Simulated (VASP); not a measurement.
Input of a VASP 6.6.1 run:

INCAR

```
SYSTEM = C
  PREC = Accurate
  ENCUT = 520
  EDIFF = 1E-6
  ISMEAR = 0
  SIGMA = 0.03
  LREAL = .FALSE.
  LASPH = .TRUE.
  NELM = 60
  ALGO = Normal
  ISIF = 2
  LWAVE = .FALSE.
  LCHARG = .FALSE.
  GGA = PS
  IVDW = 12
  NBANDS = 11
```

Contents of KPOINTS:

```
Automatic mesh
0
G
  18 18 18
  0 0 0
```

Contents of POSCAR:

```
C
1.0
    0.0000000000      2.1218538482      3.5219665313
    1.2258637193      0.0000000000      3.5219665313
    1.2258637193      2.1218538482      0.0000000000
C
2
Direct
    0.1667066167      0.8332933833      0.1667066167
    0.8332933833      0.1667066167      0.8332933833
```

Potentials or basis: VASP PAW PBE potentials, release 64 (C).

Command:

```console
$ cat potpaw_PBE.64/C/POTCAR > POTCAR
$ mpirun -np 1 vasp_std > vasp.out
```

What does it give for the largest force?

0.005 eV/Å.

Estimate the pressure.

2.7 GPa.

Forces on the atoms (eV/Å):
```
C    0.000 -0.005  0.000
C    0.000  0.005  0.000
```

Caveat: the stress differs along the axes, from -2 to 5 GPa; the PAW data sets were made with another functional, which shifts forces and pressure a little.

Time and hardware: the PBEsol+D3(BJ) single point behind this (2 atoms in its input) took 1.9 min on one MPI rank of Intel Xeon Platinum 8488C (Sapphire Rapids). The host was shared with other jobs, which can slow a run.
